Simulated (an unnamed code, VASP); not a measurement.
CdS in VASP and in the unnamed code

File POSCAR:

```
CdS
1.0
    3.4160221691      0.0000000000      0.0000000000
    0.0000000000      3.4160221691      0.0000000000
    0.0000000000      0.0000000000      4.4774290574
Cd S
1 1
Direct
    0.5000000000      0.5000000000      0.5000000000
    0.0000000000      0.0000000000      0.0000000000
```

The input INCAR.step1:

```
SYSTEM = CdS
PREC = Accurate
ENCUT = 600
ISMEAR = 0
SIGMA = 0.1
LREAL = .False.
LASPH = .True.
NELM = 100
GGA = PE
ALGO = Normal
EDIFF = 1E-4
LWAVE = .True.
LCHARG = .False.
```

The input INCAR.step2:

```
SYSTEM = CdS
PREC = Accurate
ENCUT = 600
EDIFF = 1E-6
ISMEAR = 0
SIGMA = 0.1
LREAL = .False.
LASPH = .True.
NELM = 100
ALGO = Normal
ISIF = 3
LWAVE = .False.
LCHARG = .False.
METAGGA = R2SCAN
LMIXTAU = .True.
IBRION = 2
NSW = 90
EDIFFG = -0.04
ISTART = 1
```

File KPOINTS:

```
regular mesh
0
Gamma
  6 6 4
  0 0 0
```

Input for the unnamed code:

```yaml
crystal:
  lattice:
    - [3.4160221691, 0.0, 0.0]
    - [0.0, 3.4160221691, 0.0]
    - [0.0, 0.0, 4.4774290574]
  atoms:
    - { symbol: Cd, position: [0.5, 0.5, 0.5] }
    - { symbol: S, position: [0.0, 0.0, 0.0] }
basis:
  ecutwfc: 500
kpoints:
  mp_grid: { grid: [6, 6, 4] }
hamiltonian:
  xc: r2scan
scf:
  occupations: { method: gaussian, width: 0.1 }
  lower_state_search: "off"
output:
  forces: true
  stress: true
  eigenvalues: true
relax:
  adjacent_minimum: "off"
  f_tol: 0.04
  max_steps: 70
  cell: { stress_tol: 0.4 }
```

Alike in both runs: task relaxation of cell and atoms; functional r2SCAN; k mesh 6 × 6 × 4; occupations gaussian, width 0.1 eV; no spin polarisation.

```csv
,VASP,unnamed code
version,VASP 6.6.1,unnamed code
potentials or method,"VASP PAW PBE potentials, release 64 (Cd, S), cutoff 600 eV","scalar-relativistic, plane waves, PAW"
valence electrons in the cell,18,26
```

|  | VASP | unnamed code | unnamed code less VASP |
| --- | --- | --- | --- |
| gap on the k mesh at the Fermi level, each at its own relaxed structure (eV) | none | none | - |
| relaxed volume (Å³/atom) | 19.54 | 19.47 | -0.070 |
| relaxed length of the cell vector where the two differ most in proportion (Å) | 3.368 | 3.361 | -0.0066 |

VASP's potentials were made for PBE, not for r2SCAN. A gap of «none» marks a metal or a gap that the smearing closes. VASP's potentials hold 18 valence electrons a cell and the unnamed code's 26, so a difference there can come from the potentials and not from the codes.

Noted on VASP's run: the volume moved by over 15 %.

Run times:

|  | VASP | unnamed code |
| --- | --- | --- |
| wall time | not given | 52 s |
| run on | 1 core | 1 thread |
| processor | Intel Xeon 8259CL | Arm Neoverse V1 |
| launch command | `mpirun -np 1 vasp_std > vasp.out` | `dft run input.yaml --threads 1 --pin off --max-ram 2560MiB --backend cpu --events-out ev --progress --plain --runs-dir out` |

Each run was timed once on a host shared with other jobs, which can slow it. The unnamed code's time covers its whole relaxation, of 9 steps. The unnamed code was a development build. These times show the scale of the cost.
